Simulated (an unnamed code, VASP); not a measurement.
LuH4 in VASP and in the unnamed code

INCAR

```
ALGO = Normal
EDIFF = 1E-6
EDIFFG = -0.04
ENCUT = 600
GGA = PE
IBRION = 2
ISIF = 3
ISMEAR = 0
LASPH = T
LCHARG = F
LREAL = F
LWAVE = F
NELM = 80
NSW = 90
PREC = Accurate
SIGMA = 0.1
```

KPOINTS

```
k-points
0
Gamma
  6 6 6
```

File POSCAR:

```
LuH4
1.0
   -2.3213344500      2.3213344500      2.3213344500
    2.3213344500     -2.3213344500      2.3213344500
    2.3213344500      2.3213344500     -2.3213344500
Lu H
1 4
Direct
    0.0000000000      0.0000000000      0.0000000000
    0.4421129000      0.4421129000      0.4421129000
    0.0000000000      0.0000000000      0.5578871000
    0.0000000000      0.5578871000      0.0000000000
    0.5578871000      0.0000000000      0.0000000000
```

Input for the unnamed code:

```yaml
crystal:
  lattice:
    - [-2.32133445, 2.32133445, 2.32133445]
    - [2.32133445, -2.32133445, 2.32133445]
    - [2.32133445, 2.32133445, -2.32133445]
  atoms:
    - { symbol: Lu, position: [0.0, 0.0, 0.0] }
    - { symbol: H, position: [0.4421129, 0.4421129, 0.4421129] }
    - { symbol: H, position: [0.0, 0.0, 0.5578871] }
    - { symbol: H, position: [0.0, 0.5578871, 0.0] }
    - { symbol: H, position: [0.5578871, 0.0, 0.0] }
basis:
  ecutwfc: 420
kpoints:
  mp_grid: { grid: [6, 6, 6] }
hamiltonian:
  xc: pbe
scf:
  occupations: { method: gaussian, width: 0.1 }
  lower_state_search: "off"
output:
  forces: true
  stress: true
  eigenvalues: true
relax:
  adjacent_minimum: "off"
  f_tol: 0.04
  max_steps: 70
  cell: { stress_tol: 0.4 }
```

Alike in both runs: task relaxation of cell and atoms; functional PBE; k mesh 6 × 6 × 6; occupations gaussian, width 0.1 eV; no spin polarisation.

|  | VASP | unnamed code |
| --- | --- | --- |
| version | VASP 6.6.1 | unnamed code |
| potentials or method | VASP PAW PBE potentials, release 64 (Lu, H) | scalar-relativistic, plane waves, PAW |
| plane-wave cutoff (eV) | 600 | 420 |
| valence electrons in the cell | 29 | 29 |

|  | VASP | unnamed code | unnamed code less VASP |
| --- | --- | --- | --- |
| gap on the k mesh at the Fermi level, each at its own relaxed structure (eV) | none | none | - |
| relaxed volume (Å³/atom) | 10.93 | 10.82 | -0.107 |
| relaxed length of the cell vector where the two differ most in proportion (Å) | 4.140 | 4.127 | -0.0136 |

A gap of «none» marks a metal or a gap that the smearing closes.

Spin-orbit coupling is off throughout.

How long it took:

|  | VASP | unnamed code |
| --- | --- | --- |
| wall time | not given | 13 s |
| run on | 1 core | 1 thread |
| processor | Intel Xeon Platinum 8124M (Skylake/Cascade Lake) | Arm Neoverse V2 |
| launch command | `mpirun -np 1 vasp_std > vasp.out` | `dft run input.yaml --threads 1 --pin off --max-ram 2560MiB --backend cpu --events-out ev --progress --plain --runs-dir out` |

Each time is that of a single run on a shared host, so it is rough. The unnamed code's time covers its whole relaxation, of 5 steps. The unnamed code was a development build. These times show the scale of the cost.
